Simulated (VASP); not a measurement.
# C in VASP: single point with PBEsol+D4

Aim: the single point of C with PBEsol+D4.

Program: VASP 6.6.1. These are calculated values, not measurements. Logs are shortened: lines on timing, memory, paths and dates and some standing lists are left out, and cuts for length are marked.

**1. The cell of the first run**

The cell holds a slab with vacuum, 8 atoms: a = 4.914 Å, b = 4.914 Å, c = 29.544 Å, α = 90.00°, β = 90.00°, γ = 120.00°.

**2. Single point, PBEsol+D4**

INCAR reads:

```
SYSTEM = C
  PREC = Accurate
  ENCUT = 520
  EDIFF = 1E-6
  ISMEAR = 0
  SIGMA = 0.04
  LREAL = .FALSE.
  LASPH = .TRUE.
  NELM = 120
  ALGO = Normal
  ISIF = 2
  LWAVE = .FALSE.
  LCHARG = .FALSE.
  LDIPOL = .TRUE.
  IDIPOL = 3
  DIPOL = 0.5 0.5 0.639
  GGA = PS
  IVDW = 13
  NBANDS = 26
  GGA_COMPAT = .FALSE.
  NELMDL = -8
```

KPOINTS reads:

```
regular mesh
0
G
  9 9 1
  0 0 0
```

POSCAR reads:

```
C
1.0
    4.9137360754      0.0000000000      0.0000000000
   -2.4568680377      4.2554202688      0.0000000000
    0.0000000000      0.0000000000     29.5439265928
C
8
Direct
    0.8332997474     -0.0000656820      0.6393886940
    0.8333012373      0.5000335860      0.6393886940
    0.3333333333      0.0000000000      0.6391985245
    0.3333990154      0.5000320961      0.6393886940
   -0.0000656820      0.8332997474      0.6393886940
    0.0000000000      0.3333333333      0.6391985245
    0.5000335860      0.8333012373      0.6393886940
    0.5000320961      0.3333990154      0.6393886940
```

Potentials or basis: VASP PAW PBE potentials, release 64 (C).

On the command line:

```bash
cat potpaw_PBE.64/C/POTCAR > POTCAR
mpirun -np 1 vasp_std > vasp.out
```

OUTCAR:

```text
SYSTEM = C
   PREC = Accurate
   ENCUT = 520
   EDIFF = 1E-6
   ISMEAR = 0
   LREAL = .FALSE.
   LASPH = .TRUE.
   NELM = 120
   ISIF = 2
   GGA = PS
   IVDW = 13
   NELMDL = -8

 ion  position               nearest neighbor table
   1  0.833  1.000  0.639-   7 1.42   5 1.42   6 1.42
   2  0.833  0.500  0.639-   5 1.42   8 1.42   6 1.42
   3  0.333  0.000  0.639-   5 1.42   7 1.42   8 1.42
   4  0.333  0.500  0.639-   8 1.42   7 1.42   6 1.42
   5  1.000  0.833  0.639-   2 1.42   1 1.42   3 1.42
   6  0.000  0.333  0.639-   1 1.42   4 1.42   2 1.42
   7  0.500  0.833  0.639-   1 1.42   4 1.42   3 1.42
   8  0.500  0.333  0.639-   4 1.42   2 1.42   3 1.42

  LATTYP: Found a hexagonal cell.
 ALAT       =     4.9137360754
 C/A-ratio  =     6.0125179984

  Lattice vectors:

 A1 = (   4.9137360754,   0.0000000000,   0.0000000000)
 A2 = (  -2.4568680377,   4.2554202688,   0.0000000000)
 A3 = (   0.0000000000,   0.0000000000,  29.5439265928)

Analysis of symmetry for initial positions (statically):
=====================================================================
 Subroutine PRICEL returns:
 Original cell was already a primitive cell.

 Routine SETGRP: Setting up the symmetry group for a
 hexagonal supercell.

 Subroutine GETGRP returns: Found 12 space group operations
 (whereof  2 operations were pure point group operations)
 out of a pool of 24 trial point group operations.

The static configuration has the point symmetry C_1h.
 The point group associated with its full space group is C_6v.

Analysis of symmetry for dynamics (positions and initial velocities):
=====================================================================
 Subroutine PRICEL returns:
 Original cell was already a primitive cell.

 Routine SETGRP: Setting up the symmetry group for a
 hexagonal supercell.

 Subroutine GETGRP returns: Found 12 space group operations
 (whereof  2 operations were pure point group operations)
 out of a pool of 24 trial point group operations.

The dynamic configuration has the point symmetry C_1h.
 The point group associated with its full space group is C_6v.

 Subroutine INISYM returns: Found 12 space group operations
 (whereof  2 operations are pure point group operations),
 and found     1 'primitive' translations

----------------------------------------------------------------------------------------

                                     Primitive cell

  volume of cell :     617.7639

  direct lattice vectors                    reciprocal lattice vectors
     4.913736075  0.000000000  0.000000000     0.203511134  0.117497208  0.000000000
    -2.456868038  4.255420269  0.000000000     0.000000000  0.234994416  0.000000000
     0.000000000  0.000000000 29.543926593     0.000000000  0.000000000  0.033847904

  length of vectors
     4.913736075  4.913736075 29.543926593     0.234994416  0.234994416  0.033847904

  position of ions in fractional coordinates (direct lattice)
     0.833299747  0.999934318  0.639388694
     0.833301237  0.500033586  0.639388694
     0.333333333  0.000000000  0.639198525
     0.333399015  0.500032096  0.639388694
     0.999934318  0.833299747  0.639388694
     0.000000000  0.333333333  0.639198525
     0.500033586  0.833301237  0.639388694
     0.500032096  0.333399015  0.639388694

  ion indices of the primitive-cell ions
   primitive index   ion index
                 1           1
                 2           2
                 3           3
                 4           4
                 5           5
                 6           6
                 7           7
                 8           8

----------------------------------------------------------------------------------------

 KPOINTS: regular mesh

Automatic generation of k-mesh.
 Grid dimensions read from file:
 generate k-points for:    9    9    1

 Generating k-lattice:

  Cartesian coordinates                     Fractional coordinates (reciprocal lattice)
     0.022612348  0.013055245  0.000000000     0.111111111 -0.000000000  0.000000000
     0.000000000  0.026110491  0.000000000     0.000000000  0.111111111  0.000000000
     0.000000000  0.000000000  0.033847904     0.000000000  0.000000000  1.000000000

  Length of vectors
     0.026110491  0.026110491  0.033847904

  Shift w.r.t. Gamma in fractional coordinates (k-lattice)
     0.000000000  0.000000000  0.000000000

 Subroutine IBZKPT returns following result:
 ===========================================

 Found     12 irreducible k-points:

 Following reciprocal coordinates:
            Coordinates               Weight
  0.000000  0.000000  0.000000      1.000000
  0.111111 -0.000000  0.000000      6.000000
  0.222222 -0.000000  0.000000      6.000000
  0.333333 -0.000000  0.000000      6.000000
  0.444444 -0.000000  0.000000      6.000000
  0.111111  0.111111  0.000000      6.000000
  0.222222  0.111111  0.000000     12.000000
  0.333333  0.111111  0.000000     12.000000
  0.444444  0.111111  0.000000      6.000000
  0.222222  0.222222  0.000000      6.000000
  0.333333  0.222222  0.000000     12.000000
  0.333333  0.333333  0.000000      2.000000
   k-points           NKPTS =     12   k-points in BZ     NKDIM =     12   number of bands    NBANDS=     26
   number of dos      NEDOS =    301   number of ions     NIONS =      8
   total plane-waves  NPLWV = 358400
   dimension x,y,z NGX =    40 NGY =   40 NGZ =  224
   dimension x,y,z NGXF=    80 NGYF=   80 NGZF=  448
   ions per type =               8
   NGX,Y,Z   is equivalent  to a cutoff of  13.53, 13.53, 12.60 a.u.
   NGXF,Y,Z  is equivalent  to a cutoff of  27.07, 27.07, 25.21 a.u.
 SYSTEM =  C
   PREC   = accura    normal or accurate (medium, high low for compatibility)
   ISTART =      0    job   : 0-new  1-cont  2-samecut
   ICHARG =      2    charge: 1-file 2-atom 10-const
   ISPIN  =      1    spin polarized calculation?
   LNONCOLLINEAR =      F non collinear calculations
   LSORBIT =      F    spin-orbit coupling
   LASPH  =      T    aspherical Exc in radial PAW
   ENCUT  =  520.0 eV  38.22 Ry    6.18 a.u.   9.14  9.14 54.93*2*pi/ulx,y,z
   NELM   =    120;   NELMIN=  2; NELMDL= -8     # of ELM steps
   EDIFF  = 0.1E-05   stopping-criterion for ELM
   LREAL  =      F    real-space projection
   EDIFFG = 0.1E-04   stopping-criterion for IOM
   NSW    =      0    number of steps for IOM
   IBRION =     -1    ionic relax: 0-MD 1-quasi-New 2-CG
   NFREE  =      0    steps in history (QN), initial steepest desc. (CG)
   ISIF   =      2    stress and relaxation
   ISYM   =      2    0-nonsym 1-usesym 2-fastsym
   POTIM  = 0.5000    time-step for ionic-motion
   TEBEG  =    0.0;   TEEND  =   0.0 temperature during run
   PSTRESS=    0.0 pullay stress
   NELECT =      32.0000    total number of electrons
   NUPDOWN=      -1.0000    fix difference up-down
   EMIN   =  10.00;   EMAX   =-10.00  energy-range for DOS
   EFERMI =   0.00;   METHOD = LEGACY
   ISMEAR =     0;   SIGMA  =   0.04  broadening in eV -4-tet -1-fermi 0-gaus
   EFERMI_NEDOS =   21; number of points for ismear=-14 and -15
   IALGO  =     38    algorithm
   IMIX   =      4    mixing-type and parameters
     AMIX     =   0.40;   BMIX     =  1.00
     AMIX_MAG =   1.60;   BMIX_MAG =  1.00
  volume/ion in A,a.u.               =      77.22       521.11
  Fermi-wavevector in a.u.,A,eV,Ry     =   0.610263  1.153231  5.067101  0.372421
  Thomas-Fermi vector in A             =   1.665760
   LORBIT       =      0    0 simple, 1 ext, 2 COOP (PROOUT), +10 PAW based schemes
   GGA     = PS    functional components
   LHFCALC =     F    Hartree Fock is set to
   AEXX    =    0.0000 exact exchange contribution
   IVDW    =    13    specifies the selected vdW correction
   LEPSILON=     F    determine dielectric tensor
   LRPA    =     F    only Hartree local field effects (RPA)
 non-spin polarized calculation
 Gauss-broadening in eV      SIGMA  =   0.04
  energy-cutoff  :      520.00
  volume of cell :      617.76
 maximum number of plane-waves:     16677
 NGX is ok and might be reduce to    40

 dipolmoment           0.000000      0.000000     -0.000033 electrons x Angstroem

 number of electron      32.0000001 magnetization

 dipolmoment           0.000000      0.000000      0.000000 electrons x Angstroem

 Free energy of the ion-electron system (eV)
  ---------------------------------------------------
  ext. energy  EPLUGINS =         0.00000000
  ---------------------------------------------------
  free energy    TOTEN  =       -77.12748581 eV

  energy without entropy =      -77.12637136  energy(sigma->0) =      -77.12692859

 E-fermi :  -3.2744     XC(G=0):  -1.4798

 val. band max:       -3.2743949575   @ k =   0.3333   0.3333   0.0000
 cond. band min:      -3.2743801800   @ k =   0.3333   0.3333   0.0000
 fundamental gap:      0.0000147775
 Fermi energy:        -3.2743875688

 k-point     1 :       0.0000    0.0000    0.0000
  band No.  band energies     occupation
      1     -22.8477      2.00000
      2     -17.5232      2.00000
      3     -17.5232      2.00000
      4     -17.5169      2.00000
      5     -16.5863      2.00000
      6     -16.5825      2.00000
[... 18 lines left out ...]
     25       2.2918      0.00000
     26       2.5981      0.00000

 k-point     2 :       0.1111   -0.0000    0.0000
  band No.  band energies     occupation
      1     -22.7743      2.00000
      2     -18.3152      2.00000
      3     -17.7662      2.00000
      4     -17.7634      2.00000
      5     -16.2189      2.00000
      6     -16.2178      2.00000
[... 18 lines left out ...]
     25       2.3935      0.00000
     26       2.6995      0.00000

 k-point     3 :       0.2222   -0.0000    0.0000
  band No.  band energies     occupation
      1     -22.5542      2.00000
      2     -19.3297      2.00000
      3     -18.1179      2.00000
      4     -18.1159      2.00000
      5     -15.5092      2.00000
      6     -15.5090      2.00000
[... 18 lines left out ...]
     25       2.6984      0.00000
     26       3.0041      0.00000

 k-point     4 :       0.3333   -0.0000    0.0000
  band No.  band energies     occupation
      1     -22.1886      2.00000
      2     -20.2431      2.00000
      3     -18.3775      2.00000
      4     -18.3759      2.00000
      5     -14.6890      2.00000
      6     -14.6887      2.00000
[... 18 lines left out ...]
     25       3.2059      0.00000
     26       3.5113      0.00000
[... 148 lines left out ...]
      1     -21.9700      2.00000
      2     -20.0334      2.00000
      3     -20.0300      2.00000
      4     -16.7725      2.00000
      5     -15.8870      2.00000
      6     -12.8161      2.00000
[... 18 lines left out ...]
     25       3.5104      0.00000
     26       3.8168      0.00000

 k-point    11 :       0.3333    0.2222    0.0000
  band No.  band energies     occupation
      1     -21.4622      2.00000
      2     -20.8144      2.00000
      3     -20.1738      2.00000
      4     -16.6332      2.00000
      5     -15.3800      2.00000
      6     -13.4830      2.00000
[... 18 lines left out ...]
     25       3.5474      0.00000
     26       3.6997      0.00000

 k-point    12 :       0.3333    0.3333    0.0000
  band No.  band energies     occupation
      1     -20.8897      2.00000
      2     -20.8846      2.00000
      3     -20.8846      2.00000
      4     -15.8415      2.00000
      5     -15.8415      2.00000
      6     -13.9588      2.00000
[... 18 lines left out ...]
     25       3.5841      0.00000
     26       3.5841      0.00000

------------------------ aborting loop because EDIFF is reached ----------------------------------------

 vacuum level on the upper side and lower side of the slab       (xc-potential included)        -0.006        -0.006

  DFT-D4 for vdW energy calculation

  Edisp (eV):   -0.39083

  FORCE on cell =-STRESS in cart. coord.  units (eV):
  Direction    XX          YY          ZZ          XY          YZ          ZX
  --------------------------------------------------------------------------------------
  -------------------------------------------------------------------------------------
  Total       0.49219     0.49219    -0.04357     0.00000     0.00000    -0.00000
  in kB       1.27650     1.27650    -0.11300     0.00000     0.00000    -0.00000
  external pressure =        0.81 kB  Pullay stress =        0.00 kB

 VOLUME and BASIS-vectors are now :
 -----------------------------------------------------------------------------
  energy-cutoff  :      520.00
  volume of cell :      617.76
      direct lattice vectors                 reciprocal lattice vectors
     4.913736075  0.000000000  0.000000000     0.203511134  0.117497208  0.000000000
    -2.456868038  4.255420269  0.000000000     0.000000000  0.234994416  0.000000000
     0.000000000  0.000000000 29.543926593     0.000000000  0.000000000  0.033847904

 POSITION                                       TOTAL-FORCE (eV/Angst)
 -----------------------------------------------------------------------------------
      1.63791      4.25514     18.89005        -0.000000      0.023213     -0.024448
      2.86611      2.12785     18.89005         0.020103     -0.011607     -0.024448
      1.63791      0.00000     18.88443        -0.000000      0.000000      0.073345
      0.40972      2.12785     18.89005        -0.020103     -0.011607     -0.024448
      2.86611      3.54604     18.89005         0.020103      0.011607     -0.024448
     -0.81896      1.41847     18.88443         0.000000      0.000000      0.073345
      0.40972      3.54605     18.89005        -0.020103      0.011607     -0.024448
      1.63791      1.41875     18.89005        -0.000000     -0.023213     -0.024448
 -----------------------------------------------------------------------------------
    total drift:                               -0.000041     -0.001379      0.000099

  FREE ENERGIE OF THE ION-ELECTRON SYSTEM (eV)
  ---------------------------------------------------
  free  energy   TOTEN  =       -77.5183163679 eV

  energy  without entropy=      -77.5172019193  energy(sigma->0) =      -77.51775914

 vacuum level on the upper side and lower side of the slab         1.019         1.019
```

Wall time 9.5 min (1 thread of Intel Xeon 8481C, shared host); peak memory 0.76 GiB.

Results:

- Free energy: -77.5183 eV
- Largest force: 0.073 eV/Å
- Band gap on the k mesh: zero (filled and empty bands touch)
- Dispersion energy per atom: -0.049 eV

Forces on the atoms (eV/Å):
```
C    0.000  0.023 -0.024
C    0.020 -0.012 -0.024
C    0.000  0.000  0.073
C   -0.020 -0.012 -0.024
C    0.020  0.012 -0.024
C    0.000  0.000  0.073
C   -0.020  0.012 -0.024
C    0.000 -0.023 -0.024
```

Caveat: the PAW data sets were made with another functional, which shifts forces and pressure a little.
